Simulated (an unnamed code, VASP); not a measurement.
**One calculation of TaNb2O5, two programs**

```xyz
8
Lattice="-2.7748 2.7748 2.9811 2.7748 -2.7748 2.9811 2.7748 2.7748 -2.9811" Properties=species:S:1:pos:R:3 pbc="T T T"
Ta    0.0000    0.0000   -0.3184
Nb    0.0000    2.7748    1.7787
Nb    2.7748    0.0000    1.7787
O    -1.3546    1.3546    2.8831
O     1.4202    1.4202   -0.0981
O     1.3546    1.3546    2.8831
O     1.3546   -1.3546    2.8831
O     0.0000    0.0000    1.4641
```

Change from the starting cell: species swapped into the Sr2H5Rh type (I4mm, No. 107).

Alike in both runs: functional PBE; k mesh 3 × 3 × 3; occupations gaussian, width 0.15 eV; no spin polarisation.

The unnamed code relaxed the structure, and its values are those at the end. VASP's run is a single point on that final structure, the one shown.

|  | VASP | unnamed code |
| --- | --- | --- |
| version | VASP 6.6.1 | unnamed code |
| potentials or method | VASP PAW PBE potentials, release 64 (Ta_sv_GW, Nb_sv, O) | scalar-relativistic, plane waves, PAW |
| plane-wave cutoff (eV) | 700 | 420 |
| valence electrons in the cell | 69 | 69 |

The unnamed code gave:

```
gap on the k mesh at the Fermi level (eV) : none
pressure (GPa)                            : -0.1
rms of the force components (eV/Å)        : 0.013
```

**Question.** Estimate VASP's values.

**Answer.** gap on the k mesh at the Fermi level (eV): none; pressure (GPa): 0.0; rms of the force components (eV/Å): 0.077.

A gap of «none» marks a metal or a gap that the smearing closes. The functional is the same, so the differences come from potentials, cutoffs and numerics.

The k mesh is coarse, so the values compare programs but aren't converged. Neither program's run includes spin-orbit coupling.

Run times:

- unnamed code: 53 s of wall time on 1 thread of an Intel Xeon at 2.7 GHz, started by `dft run input.yaml --threads 1 --pin off --max-ram 2560MiB --backend cpu --events-out ev --progress --plain --runs-dir out`.

Each run was timed once on a host shared with other jobs, which can slow it. The unnamed code's time covers its whole relaxation, of 16 steps. The unnamed code was a development build. These times show the scale of the cost.
